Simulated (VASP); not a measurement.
# Hf3SiC (an interface model) in VASP: relaxation of the atoms with PBE+D3(BJ)

Aim: the relaxation of the atoms of Hf3SiC (an interface model) with PBE+D3(BJ).

Program: VASP 6.6.1. These are calculated values, not measurements. Logs are shortened: lines on timing, memory, paths and dates and some standing lists are left out, and cuts for length are marked.

## Step 1: The cell of the first run

The cell holds layers of an interface, 5 atoms: a = 3.091 Å, b = 3.091 Å, c = 21.907 Å, α = 90.00°, β = 90.00°, γ = 120.00°.

## Step 2: Relaxation of the atoms, PBE+D3(BJ)

The input, INCAR:

```
PREC     = Accurate       # precision mode
ENCUT    = 520            # plane-wave cutoff, eV
EDIFF    = 1E-7           # SCF threshold, eV
ISMEAR   = 1              # smearing method
SIGMA    = 0.1            # smearing width, eV
LREAL    = F              # projectors in reciprocal space
LASPH    = T              # aspherical terms in the spheres
NELM     = 120            # most SCF steps
ALGO     = Normal         # electronic algorithm
ISIF     = 2              # what is computed and relaxed
LWAVE    = F              # write WAVECAR
LCHARG   = F              # write CHGCAR
LDIPOL   = T            
IDIPOL   = 3            
DIPOL    = 0.5 0.5 0.530
GGA      = PE             # functional
IVDW     = 12             # dispersion correction
IBRION   = 2              # ionic algorithm
NSW      = 80             # ionic steps
EDIFFG   = -0.02          # ionic threshold
GGA_COMPAT= F            
NELMIN   = 4            
NELMDL   = -8
```

The input, KPOINTS:

```
Automatic mesh
0
Gamma
  12 12 1
```

The input, POSCAR:

```
Hf3SiC
1.0
    3.0912746496      0.0000000000      0.0000000000
   -1.5456373248      2.6771223766      0.0000000000
    0.0000000000      0.0000000000     21.9067976069
Hf Si C
3 1 1
Selective dynamics
Direct
    0.6666666667      0.3333333333      0.3195355216  F F F
    0.3333333333      0.6666666667      0.4296707167  T T T
    0.6666666667      0.3333333333      0.5479842580  T T T
    0.6666666667      0.3333333333      0.6748668401  T T T
    0.0000000000      1.0000000000      0.6782927005  T T T
```

Potentials or basis: VASP PAW PBE potentials, release 64 (Hf_pv, Si, C).

Launch:

```sh
$ cat potpaw_PBE.64/Hf_pv/POTCAR potpaw_PBE.64/Si/POTCAR potpaw_PBE.64/C/POTCAR > POTCAR
$ mpirun -np 1 vasp_std > vasp.out
```

OUTCAR:

```text
PREC = Accurate
   ENCUT = 520
   EDIFF = 1E-7
   ISMEAR = 1
   LREAL = F
   LASPH = T
   NELM = 120
   ISIF = 2
   GGA = PE
   IVDW = 12
   IBRION = 2
   NSW = 80
   EDIFFG = -0.02
   NELMIN = 4
   NELMDL = -8
 IVDW          = 12

 ion  position               nearest neighbor table
   1  0.667  0.333  0.320-   2 3.00   2 3.00   2 3.00
   2  0.333  0.667  0.430-   1 3.00   1 3.00   1 3.00   3 3.15   3 3.15   3 3.15
   3  0.667  0.333  0.548-   4 2.78   2 3.15   2 3.15   2 3.15
   4  0.667  0.333  0.675-   5 1.79   5 1.79   5 1.79   3 2.78
   5  0.000  0.000  0.678-   4 1.79   4 1.79   4 1.79

  LATTYP: Found a hexagonal cell.
 ALAT       =     3.0912746496
 C/A-ratio  =     7.0866552119

  Lattice vectors:

 A1 = (   3.0912746496,   0.0000000000,   0.0000000000)
 A2 = (  -1.5456373248,   2.6771223766,   0.0000000000)
 A3 = (   0.0000000000,   0.0000000000,  21.9067976069)

Analysis of symmetry for initial positions (statically):
=====================================================================
 Subroutine PRICEL returns:
 Original cell was already a primitive cell.

 Routine SETGRP: Setting up the symmetry group for a
 hexagonal supercell.

 Subroutine GETGRP returns: Found  6 space group operations
 (whereof  6 operations were pure point group operations)
 out of a pool of 24 trial point group operations.

The static configuration has the point symmetry C_3v.

Analysis of symmetry for dynamics (positions and initial velocities):
=====================================================================
 Subroutine PRICEL returns:
 Original cell was already a primitive cell.

 Routine SETGRP: Setting up the symmetry group for a
 hexagonal supercell.

 Subroutine GETGRP returns: Found  6 space group operations
 (whereof  6 operations were pure point group operations)
 out of a pool of 24 trial point group operations.

The dynamic configuration has the point symmetry C_3v.

Analysis of constrained symmetry for selective dynamics:
=====================================================================
 Subroutine PRICEL returns:
 Original cell was already a primitive cell.

 Routine SETGRP: Setting up the symmetry group for a
 hexagonal supercell.

 Subroutine GETGRP returns: Found  6 space group operations
 (whereof  6 operations were pure point group operations)
 out of a pool of 24 trial point group operations.

The constrained configuration has the point symmetry C_3v.

 Subroutine INISYM returns: Found  6 space group operations
 (whereof  6 operations are pure point group operations),
 and found     1 'primitive' translations

----------------------------------------------------------------------------------------

                                     Primitive cell

  volume of cell :     181.2945

  direct lattice vectors                    reciprocal lattice vectors
     3.091274650  0.000000000  0.000000000     0.323491153  0.186767704  0.000000000
    -1.545637325  2.677122377  0.000000000     0.000000000  0.373535408  0.000000000
     0.000000000  0.000000000 21.906797607     0.000000000  0.000000000  0.045647932

  length of vectors
     3.091274650  3.091274650 21.906797607     0.373535408  0.373535408  0.045647932

  position of ions in fractional coordinates (direct lattice)
     0.666666667  0.333333333  0.319535522
     0.333333333  0.666666667  0.429670717
     0.666666667  0.333333333  0.547984258
     0.666666667  0.333333333  0.674866840
     0.000000000  0.000000000  0.678292701

  ion indices of the primitive-cell ions
   primitive index   ion index
                 1           1
                 2           2
                 3           3
                 4           4
                 5           5

----------------------------------------------------------------------------------------

 KPOINTS: Automatic mesh

Automatic generation of k-mesh.
 Grid dimensions read from file:
 generate k-points for:   12   12    1

 Generating k-lattice:

  Cartesian coordinates                     Fractional coordinates (reciprocal lattice)
     0.026957596  0.015563975  0.000000000     0.083333333  0.000000000  0.000000000
     0.000000000  0.031127951  0.000000000     0.000000000  0.083333333  0.000000000
     0.000000000  0.000000000  0.045647932     0.000000000  0.000000000  1.000000000

  Length of vectors
     0.031127951  0.031127951  0.045647932

  Shift w.r.t. Gamma in fractional coordinates (k-lattice)
     0.000000000  0.000000000  0.000000000

 Subroutine IBZKPT returns following result:
 ===========================================

 Found     19 irreducible k-points:

 Following reciprocal coordinates:
            Coordinates               Weight
  0.000000  0.000000  0.000000      1.000000
  0.083333  0.000000  0.000000      6.000000
  0.166667 -0.000000  0.000000      6.000000
  0.250000  0.000000  0.000000      6.000000
  0.333333  0.000000  0.000000      6.000000
  0.416667 -0.000000  0.000000      6.000000
[... 11 lines left out ...]
  0.333333  0.250000  0.000000     12.000000
  0.333333  0.333333  0.000000      2.000000
   k-points           NKPTS =     19   k-points in BZ     NKDIM =     19   number of bands    NBANDS=     23
   number of dos      NEDOS =    301   number of ions     NIONS =      5
   total plane-waves  NPLWV =  96768
   dimension x,y,z NGX =    24 NGY =   24 NGZ =  168
   dimension x,y,z NGXF=    48 NGYF=   48 NGZF=  336
   ions per type =               3   1   1
   NGX,Y,Z   is equivalent  to a cutoff of  12.91, 12.91, 12.75 a.u.
   NGXF,Y,Z  is equivalent  to a cutoff of  25.81, 25.81, 25.50 a.u.
 SYSTEM =  unknown system
   PREC   = accura    normal or accurate (medium, high low for compatibility)
   ISTART =      0    job   : 0-new  1-cont  2-samecut
   ICHARG =      2    charge: 1-file 2-atom 10-const
   ISPIN  =      1    spin polarized calculation?
   LNONCOLLINEAR =      F non collinear calculations
   LSORBIT =      F    spin-orbit coupling
   LASPH  =      T    aspherical Exc in radial PAW
   ENCUT  =  520.0 eV  38.22 Ry    6.18 a.u.   5.75  5.75 40.73*2*pi/ulx,y,z
   NELM   =    120;   NELMIN=  4; NELMDL= -8     # of ELM steps
   EDIFF  = 0.1E-06   stopping-criterion for ELM
   LREAL  =      F    real-space projection
   EDIFFG = -.2E-01   stopping-criterion for IOM
   NSW    =     80    number of steps for IOM
   IBRION =      2    ionic relax: 0-MD 1-quasi-New 2-CG
   NFREE  =      1    steps in history (QN), initial steepest desc. (CG)
   ISIF   =      2    stress and relaxation
   ISYM   =      2    0-nonsym 1-usesym 2-fastsym
   POTIM  = 0.5000    time-step for ionic-motion
   TEBEG  =    0.0;   TEEND  =   0.0 temperature during run
   PSTRESS=    0.0 pullay stress
   NELECT =      38.0000    total number of electrons
   NUPDOWN=      -1.0000    fix difference up-down
   EMIN   =  10.00;   EMAX   =-10.00  energy-range for DOS
   EFERMI =   0.00;   METHOD = LEGACY
   ISMEAR =     1;   SIGMA  =   0.10  broadening in eV -4-tet -1-fermi 0-gaus
   EFERMI_NEDOS =   21; number of points for ismear=-14 and -15
   IALGO  =     38    algorithm
   IMIX   =      4    mixing-type and parameters
     AMIX     =   0.40;   BMIX     =  1.00
     AMIX_MAG =   1.60;   BMIX_MAG =  1.00
  volume/ion in A,a.u.               =      36.26       244.69
  Fermi-wavevector in a.u.,A,eV,Ry     =   0.972466  1.837694 12.866897  0.945690
  Thomas-Fermi vector in A             =   2.102767
   LORBIT       =      0    0 simple, 1 ext, 2 COOP (PROOUT), +10 PAW based schemes
   GGA     = PE    functional components
   LHFCALC =     F    Hartree Fock is set to
   AEXX    =    0.0000 exact exchange contribution
   IVDW    =    12    specifies the selected vdW correction
   LEPSILON=     F    determine dielectric tensor
   LRPA    =     F    only Hartree local field effects (RPA)
 conjugate gradient relaxation of ions
 non-spin polarized calculation
 Methfessel and Paxton  Order N= 1 SIGMA  =   0.10
  energy-cutoff  :      520.00
  volume of cell :      181.29
 maximum number of plane-waves:      4905
 NGX is ok and might be reduce to    24
   NGX = 11   NGY = 11   NGZ = 81

 dipolmoment           0.000000      0.000000      0.001321 electrons x Angstroem

--------------------------------------- Ionic step        1  -------------------------------------------

 number of electron      38.0000001 magnetization

 Free energy of the ion-electron system (eV)
  ---------------------------------------------------
  ext. energy  EPLUGINS =         0.00000000
  ---------------------------------------------------
  free energy    TOTEN  =       -41.84552445 eV

  energy without entropy =      -41.84134703  energy(sigma->0) =      -41.84413198

------------------------ aborting loop because EDIFF is reached ----------------------------------------

 Edisp (eV)   -1.53445

 E8    (eV) :    -0.7786

  FORCE on cell =-STRESS in cart. coord.  units (eV):
  Direction    XX          YY          ZZ          XY          YZ          ZX
  --------------------------------------------------------------------------------------
  -------------------------------------------------------------------------------------
  Total       2.42168     2.42168     0.03328     0.00000     0.00000     0.00000
  in kB      21.40143    21.40143     0.29412     0.00000     0.00000     0.00000
  external pressure =       14.37 kB  Pullay stress =        0.00 kB
[... 153 lines left out ...]
  energy  without entropy=      -43.3768331520  energy(sigma->0) =      -43.37932808

--------------------------------------- Ionic step        5  -------------------------------------------

 number of electron      38.0000000 magnetization

 dipolmoment           0.000000      0.000000     -0.049960 electrons x Angstroem

 Free energy of the ion-electron system (eV)
  ---------------------------------------------------
  ext. energy  EPLUGINS =         0.00000000
  ---------------------------------------------------
  free energy    TOTEN  =       -41.84670696 eV

  energy without entropy =      -41.84291159  energy(sigma->0) =      -41.84544184

 E-fermi :   0.9872     XC(G=0):  -6.2001

 val. band max:        0.9839906637   @ k =   0.4167  -0.0000   0.0000
 cond. band min:       0.9926160992   @ k =   0.3333   0.0000   0.0000
 fundamental gap:      0.0086254355
 Fermi energy:         0.9872486563

 k-point     1 :       0.0000    0.0000    0.0000
  band No.  band energies     occupation
      1     -29.9253      2.00000
      2     -29.7172      2.00000
      3     -29.1868      2.00000
      4     -29.1868      2.00000
      5     -29.1725      2.00000
      6     -29.1725      2.00000
[... 483 lines left out ...]
     22       1.2339     -0.00268
     23       1.4484     -0.00000

------------------------ aborting loop because EDIFF is reached ----------------------------------------

 vacuum level on the upper side and lower side of the slab       (xc-potential included)        -0.745         0.229

 Edisp (eV)   -1.53386

 E8    (eV) :    -0.7784

  FORCE on cell =-STRESS in cart. coord.  units (eV):
  Direction    XX          YY          ZZ          XY          YZ          ZX
  --------------------------------------------------------------------------------------
  -------------------------------------------------------------------------------------
  Total       2.38700     2.38700     0.03514    -0.00000     0.00000    -0.00000
  in kB      21.09493    21.09493     0.31052    -0.00000     0.00000    -0.00000
  external pressure =       14.17 kB  Pullay stress =        0.00 kB
[... 20 lines left out ...]
  FREE ENERGIE OF THE ION-ELECTRON SYSTEM (eV)
  ---------------------------------------------------
  free  energy   TOTEN  =       -43.3805678969 eV

  energy  without entropy=      -43.3767725354  energy(sigma->0) =      -43.37930278

 reached required accuracy - stopping structural energy minimisation

 vacuum level on the upper side and lower side of the slab         4.164         5.164
```

Wall time 17 min (1 thread of Intel Xeon 8259CL, shared host); peak memory 0.37 GiB.

Results:

```
Free energy                : -43.3806 eV
Energy gained by relaxing  : 0.1 meV/atom
Ionic steps                : 5
Band gap on the k mesh     : zero (bands 19 and 20 overlap by 0.90 eV)
Dispersion energy per atom : -0.307 eV
```

Step by step:
```csv
step,energy change (eV),largest force on free atoms (eV/Å),pressure (GPa)
1,0.0000,0.0578,1.44
2,-0.0003,0.0439,1.43
3,-0.0006,0.0231,1.41
4,-0.0006,0.0225,1.41
5,-0.0006,0.0193,1.42
```

Final structure:
```
Hf Si C
1.0
     3.09127    0.00000    0.00000
    -1.54564    2.67712    0.00000
     0.00000    0.00000   21.90680
Hf Si C
3 1 1
Direct
  0.66667 0.33333 0.31954
  0.33333 0.66667 0.42953
  0.66667 0.33333 0.54756
  0.66667 0.33333 0.67527
  0.00000 0.00000 0.67827
```

Levels at points of the mesh, in eV from the Fermi level:
```
           k point  band 17  band 18  band 19  band 20  band 21  band 22
(0.00, 0.00, 0.00)    -0.20     0.18     0.83     1.13     1.28     1.28
(0.50, 0.00, 0.00)    -1.60    -1.49    -0.21    -0.02     0.92     1.59
```

Caveat: spin-orbit coupling is left out, which moves the levels of the heavy elements.
